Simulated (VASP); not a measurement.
# Nb (Im-3m) in VASP: single point with LDA

Aim: the single point of Nb with LDA.

All numbers are computed with VASP 6.6.1; they aren't measurements. Logs are shortened: lines on timing, memory, paths and dates and some standing lists are left out, and cuts for length are marked.

## 1. The cell of the first run

The structure is cubic, space group Im-3m (No. 229). Conventional cell: a = 3.247 Å, b = 3.247 Å, c = 3.247 Å, α = 90.00°, β = 90.00°, γ = 90.00°. Nb (site symmetry m-3m) has 14 Nb at 2.81 to 3.25 Å within 3.7 Å.

## 2. Single point, LDA

INCAR reads:

```
  PREC = Accurate
  ENCUT = 500
  EDIFF = 1E-6
  ISMEAR = 0
  SIGMA = 0.1
  LREAL = F
  LASPH = T
  NELM = 120
  ALGO = Normal
  ISIF = 2
  LWAVE = F
  LCHARG = F
  NBANDS = 12
  GGA_COMPAT = F
```

KPOINTS reads:

```
Automatic mesh
0
Gamma
  14 14 14
```

POSCAR reads:

```
Nb
1.0
   -1.6236423424      1.6236423424      1.6236423424
    1.6236423424     -1.6236423424      1.6236423424
    1.6236423424      1.6236423424     -1.6236423424
Nb
1
Direct
    0.0000000000      0.0000000000      0.0000000000
```

Potentials or basis: VASP PAW LDA potentials, release 64 (Nb_sv).

Launch:

```bash
cat potpaw_LDA.64/Nb_sv/POTCAR > POTCAR
mpirun -np 1 vasp_std > vasp.out
```

OUTCAR:

```text
PREC = Accurate
   ENCUT = 500
   EDIFF = 1E-6
   ISMEAR = 0
   LREAL = F
   LASPH = T
   NELM = 120
   ISIF = 2

 ion  position               nearest neighbor table
   1  0.000  0.000  0.000-

  LATTYP: Found a body centered cubic cell.
 ALAT       =     3.2472846848

  Lattice vectors:

 A1 = (  -1.6236423424,   1.6236423424,   1.6236423424)
 A2 = (   1.6236423424,  -1.6236423424,   1.6236423424)
 A3 = (   1.6236423424,   1.6236423424,  -1.6236423424)

Analysis of symmetry for initial positions (statically):
=====================================================================
 Subroutine PRICEL returns:
 Original cell was already a primitive cell.

 Routine SETGRP: Setting up the symmetry group for a
 body centered cubic supercell.

 Subroutine GETGRP returns: Found 48 space group operations
 (whereof 48 operations were pure point group operations)
 out of a pool of 48 trial point group operations.

The static configuration has the point symmetry O_h .

Analysis of symmetry for dynamics (positions and initial velocities):
=====================================================================
 Subroutine PRICEL returns:
 Original cell was already a primitive cell.

 Routine SETGRP: Setting up the symmetry group for a
 body centered cubic supercell.

 Subroutine GETGRP returns: Found 48 space group operations
 (whereof 48 operations were pure point group operations)
 out of a pool of 48 trial point group operations.

The dynamic configuration has the point symmetry O_h .

 Subroutine INISYM returns: Found 48 space group operations
 (whereof 48 operations are pure point group operations),
 and found     1 'primitive' translations

----------------------------------------------------------------------------------------

                                     Primitive cell

  volume of cell :      17.1211

  direct lattice vectors                    reciprocal lattice vectors
    -1.623642342  1.623642342  1.623642342     0.000000000  0.307949594  0.307949594
     1.623642342 -1.623642342  1.623642342     0.307949594  0.000000000  0.307949594
     1.623642342  1.623642342 -1.623642342     0.307949594  0.307949594  0.000000000

  length of vectors
     2.812231030  2.812231030  2.812231030     0.435506492  0.435506492  0.435506492

  position of ions in fractional coordinates (direct lattice)
     0.000000000  0.000000000  0.000000000

  ion indices of the primitive-cell ions
   primitive index   ion index
                 1           1

----------------------------------------------------------------------------------------

 KPOINTS: Automatic mesh

Automatic generation of k-mesh.
 Grid dimensions read from file:
 generate k-points for:   14   14   14

 Generating k-lattice:

  Cartesian coordinates                     Fractional coordinates (reciprocal lattice)
     0.000000000  0.021996400  0.021996400     0.071428571  0.000000000  0.000000000
     0.021996400  0.000000000  0.021996400     0.000000000  0.071428571  0.000000000
     0.021996400  0.021996400  0.000000000     0.000000000  0.000000000  0.071428571

  Length of vectors
     0.031107607  0.031107607  0.031107607

  Shift w.r.t. Gamma in fractional coordinates (k-lattice)
     0.000000000  0.000000000  0.000000000

 Subroutine IBZKPT returns following result:
 ===========================================

 Found    104 irreducible k-points:

 Following reciprocal coordinates:
            Coordinates               Weight
  0.000000  0.000000  0.000000      1.000000
  0.071429  0.000000  0.000000     12.000000
  0.142857  0.000000  0.000000     12.000000
  0.214286  0.000000  0.000000     12.000000
  0.285714  0.000000  0.000000     12.000000
  0.357143  0.000000  0.000000     12.000000
[... 16 lines left out ...]
  0.285714  0.285714  0.000000     24.000000
  0.357143  0.285714 -0.000000     24.000000
 [... further k-points ...]
   k-points           NKPTS =    104   k-points in BZ     NKDIM =    104   number of bands    NBANDS=     12
   number of dos      NEDOS =    301   number of ions     NIONS =      1
   total plane-waves  NPLWV =  13824
   dimension x,y,z NGX =    24 NGY =   24 NGZ =   24
   dimension x,y,z NGXF=    48 NGYF=   48 NGZF=   48
   ions per type =               1
   NGX,Y,Z   is equivalent  to a cutoff of  14.19, 14.19, 14.19 a.u.
   NGXF,Y,Z  is equivalent  to a cutoff of  28.38, 28.38, 28.38 a.u.
 SYSTEM =  unknown system
   PREC   = accura    normal or accurate (medium, high low for compatibility)
   ISTART =      0    job   : 0-new  1-cont  2-samecut
   ICHARG =      2    charge: 1-file 2-atom 10-const
   ISPIN  =      1    spin polarized calculation?
   LNONCOLLINEAR =      F non collinear calculations
   LSORBIT =      F    spin-orbit coupling
   LASPH  =      T    aspherical Exc in radial PAW
   ENCUT  =  500.0 eV  36.75 Ry    6.06 a.u.   5.13  5.13  5.13*2*pi/ulx,y,z
   NELM   =    120;   NELMIN=  2; NELMDL= -5     # of ELM steps
   EDIFF  = 0.1E-05   stopping-criterion for ELM
   LREAL  =      F    real-space projection
   EDIFFG = 0.1E-04   stopping-criterion for IOM
   NSW    =      0    number of steps for IOM
   IBRION =     -1    ionic relax: 0-MD 1-quasi-New 2-CG
   NFREE  =      0    steps in history (QN), initial steepest desc. (CG)
   ISIF   =      2    stress and relaxation
   ISYM   =      2    0-nonsym 1-usesym 2-fastsym
   POTIM  = 0.5000    time-step for ionic-motion
   TEBEG  =    0.0;   TEEND  =   0.0 temperature during run
   PSTRESS=    0.0 pullay stress
   NELECT =      13.0000    total number of electrons
   NUPDOWN=      -1.0000    fix difference up-down
   EMIN   =  10.00;   EMAX   =-10.00  energy-range for DOS
   EFERMI =   0.00;   METHOD = LEGACY
   ISMEAR =     0;   SIGMA  =   0.10  broadening in eV -4-tet -1-fermi 0-gaus
   EFERMI_NEDOS =   21; number of points for ismear=-14 and -15
   IALGO  =     38    algorithm
   IMIX   =      4    mixing-type and parameters
     AMIX     =   0.40;   BMIX     =  1.00
     AMIX_MAG =   1.60;   BMIX_MAG =  1.00
  volume/ion in A,a.u.               =      17.12       115.54
  Fermi-wavevector in a.u.,A,eV,Ry     =   1.493524  2.822351 30.349351  2.230614
  Thomas-Fermi vector in A             =   2.605914
   LORBIT       =      0    0 simple, 1 ext, 2 COOP (PROOUT), +10 PAW based schemes
   GGA     = CA    functional components
   LHFCALC =     F    Hartree Fock is set to
   AEXX    =    0.0000 exact exchange contribution
   IVDW    =     0    specifies the selected vdW correction
   LEPSILON=     F    determine dielectric tensor
   LRPA    =     F    only Hartree local field effects (RPA)
 non-spin polarized calculation
 Gauss-broadening in eV      SIGMA  =   0.10
  energy-cutoff  :      500.00
  volume of cell :       17.12
 maximum number of plane-waves:       466
 NGX is ok and might be reduce to    24

 number of electron      13.0000001 magnetization

 Free energy of the ion-electron system (eV)
  ---------------------------------------------------
  ext. energy  EPLUGINS =         0.00000000
  ---------------------------------------------------
  free energy    TOTEN  =       -11.25444540 eV

  energy without entropy =      -11.24707092  energy(sigma->0) =      -11.25075816

 E-fermi :  11.7433     XC(G=0): -12.9777

 val. band max:       11.7255348819   @ k =  -0.2857   0.4286   0.1429
 cond. band min:      11.7480668399   @ k =   0.2857   0.1429   0.1429
 fundamental gap:      0.0225319580
 Fermi energy:        11.7433076328

 k-point     1 :       0.0000    0.0000    0.0000
  band No.  band energies     occupation
      1     -42.2914      2.00000
      2     -17.6205      2.00000
      3     -17.6205      2.00000
      4     -17.6205      2.00000
      5       5.7103      2.00000
      6      12.0394      0.00003
      7      12.0394      0.00003
      8      12.0394      0.00003
      9      15.1154      0.00000
     10      15.1154      0.00000
     11      26.0921      0.00000
     12      26.0921      0.00000

 k-point     2 :       0.0714    0.0000    0.0000
  band No.  band energies     occupation
      1     -42.2766      2.00000
      2     -17.7074      2.00000
      3     -17.6466      2.00000
      4     -17.6214      2.00000
      5       5.9343      2.00000
      6      11.9001      0.02662
      7      12.0057      0.00021
      8      12.2558      0.00000
      9      14.9013      0.00000
     10      15.1151      0.00000
     11      26.2803      0.00000
     12      26.4785      0.00000

 k-point     3 :       0.1429    0.0000    0.0000
  band No.  band energies     occupation
      1     -42.2348      2.00000
      2     -17.9460      2.00000
      3     -17.7188      2.00000
      4     -17.6238      2.00000
      5       6.5491      2.00000
      6      11.5351      1.99676
      7      11.8511      0.12743
      8      12.8914      0.00000
      9      14.5498      0.00000
     10      15.1328      0.00000
     11      26.6783      0.00000
     12      27.5803      0.00000

 k-point     4 :       0.2143    0.0000    0.0000
  band No.  band energies     occupation
      1     -42.1738      2.00000
      2     -18.2798      2.00000
      3     -17.8216      2.00000
      4     -17.6273      2.00000
      5       7.3516      2.00000
      6      11.0617      2.00000
      7      11.6168      1.92648
      8      13.9040      0.00000
      9      14.4830      0.00000
     10      15.2080      0.00000
     11      26.7041      0.00000
     12      28.5326      0.00000

 k-point     5 :       0.2857    0.0000    0.0000
  band No.  band energies     occupation
      1     -42.1052      2.00000
      2     -18.6368      2.00000
      3     -17.9335      2.00000
      4     -17.6313      2.00000
      5       7.9266      2.00000
      6      10.5932      2.00000
      7      11.7604      0.80908
      8      14.7198      0.00000
      9      15.2140      0.00000
     10      15.3664      0.00000
     11      25.8883      0.00000
     12      27.7693      0.00000

 k-point     6 :       0.3571    0.0000    0.0000
  band No.  band energies     occupation
      1     -42.0427      2.00000
      2     -18.9475      2.00000
      3     -18.0324      2.00000
      4     -17.6350      2.00000
      5       7.9936      2.00000
      6      10.2111      2.00000
      7      12.6101      0.00000
      8      15.0477      0.00000
      9      15.5922      0.00000
     10      16.6723      0.00000
     11      24.7477      0.00000
     12      26.3145      0.00000

 k-point     7 :       0.4286    0.0000    0.0000
  band No.  band energies     occupation
      1     -41.9989      2.00000
      2     -19.1572      2.00000
      3     -18.0999      2.00000
      4     -17.6376      2.00000
      5       7.8454      2.00000
      6       9.9648      2.00000
      7      13.7199      0.00000
      8      15.2283      0.00000
      9      15.8100      0.00000
     10      17.9704      0.00000
     11      23.8590      0.00000
     12      25.0578      0.00000

 k-point     8 :       0.5000    0.0000    0.0000
  band No.  band energies     occupation
      1     -41.9832      2.00000
      2     -19.2310      2.00000
      3     -18.1238      2.00000
      4     -17.6385      2.00000
      5       7.7695      2.00000
      6       9.8800      2.00000
      7      14.3264      0.00000
      8      15.1818      0.00000
      9      15.9036      0.00000
     10      18.5380      0.00000
     11      23.5266      0.00000
     12      24.5530      0.00000
[... 166 lines left out ...]
 k-point    20 :       0.2143    0.2143    0.0000
  band No.  band energies     occupation
      1     -42.0266      2.00000
      2     -18.8555      2.00000
      3     -18.1274      2.00000
      4     -17.7640      2.00000
      5       8.9626      2.00000
      6      10.3318      2.00000
      7      11.1738      2.00000
      8      14.4412      0.00000
      9      15.9609      0.00000
     10      17.8360      0.00000
     11      25.4554      0.00000
     12      27.3002      0.00000

 k-point    21 :       0.2857    0.2143   -0.0000
  band No.  band energies     occupation
      1     -41.9837      2.00000
      2     -18.9611      2.00000
      3     -18.2874      2.00000
      4     -17.7861      2.00000
      5       9.0274      2.00000
      6      10.2221      2.00000
      7      11.5750      1.98268
      8      14.7787      0.00000
      9      16.0398      0.00000
     10      19.5197      0.00000
     11      24.2828      0.00000
     12      26.2332      0.00000

 k-point    22 :       0.3571    0.2143    0.0000
  band No.  band energies     occupation
      1     -41.9598      2.00000
      2     -19.0071      2.00000
      3     -18.3909      2.00000
      4     -17.7956      2.00000
      5       8.9362      2.00000
      6      10.2095      2.00000
      7      11.9267      0.00951
      8      15.0196      0.00000
      9      16.1844      0.00000
     10      20.8151      0.00000
     11      23.2386      0.00000
     12      25.2653      0.00000

 k-point    23 :       0.2857    0.2857    0.0000
  band No.  band energies     occupation
      1     -41.9564      2.00000
      2     -18.9187      2.00000
      3     -18.4917      2.00000
      4     -17.8138      2.00000
      5       9.2697      2.00000
      6      10.3444      2.00000
      7      11.3928      2.00000
      8      15.1278      0.00000
      9      15.9855      0.00000
     10      21.3021      0.00000
     11      23.0899      0.00000
     12      25.2666      0.00000

 k-point    24 :       0.3571    0.2857   -0.0000
  band No.  band energies     occupation
      1     -41.9467      2.00000
      2     -18.8586      2.00000
      3     -18.6116      2.00000
      4     -17.8220      2.00000
      5       9.3118      2.00000
      6      10.5167      2.00000
      7      11.2359      2.00000
      8      15.3803      0.00000
      9      15.9131      0.00000
     10      22.4759      0.00000
     11      22.4884      0.00000
     12      24.3345      0.00000

 [... further k-points ...]
[... 5 lines left out ...]
  --------------------------------------------------------------------------------------
  -------------------------------------------------------------------------------------
  Total       -0.0238056     -0.0238056     -0.0238056     -0.0000000      0.0000000     -0.0000000
  in kB       -2.2277056     -2.2277056     -2.2277056     -0.0000000      0.0000000     -0.0000000
  external PRESSURE =      -2.2277056 kB  Pullay stress =       0.0000000 kB

 VOLUME and BASIS-vectors are now :
 -----------------------------------------------------------------------------
  energy-cutoff  :      500.00
  volume of cell :       17.12
      direct lattice vectors                 reciprocal lattice vectors
    -1.623642342  1.623642342  1.623642342     0.000000000  0.307949594  0.307949594
     1.623642342 -1.623642342  1.623642342     0.307949594  0.000000000  0.307949594
     1.623642342  1.623642342 -1.623642342     0.307949594  0.307949594  0.000000000

 POSITION                                       TOTAL-FORCE (eV/Angst)
 -----------------------------------------------------------------------------------
      0.00000      0.00000      0.00000        -0.000000      0.000000     -0.000000
 -----------------------------------------------------------------------------------
    total drift:                                0.000000      0.000000      0.000000

  FREE ENERGIE OF THE ION-ELECTRON SYSTEM (eV)
  ---------------------------------------------------
  free  energy   TOTEN  =       -11.2544454005 eV

  energy  without entropy=      -11.2470709240  energy(sigma->0) =      -11.25075816
```

It took 8.2 s on 1 thread of Intel Xeon 8481C, shared host; peak memory 0.14 GiB.

Results:

```
Free energy            : -11.2544 eV
Pressure               : -0.2 GPa
Band gap on the k mesh : zero (an odd number of electrons rules out a gap without spin polarisation)
```

The gap in the log of VASP goes by the Fermi energy; the results here count the filled bands.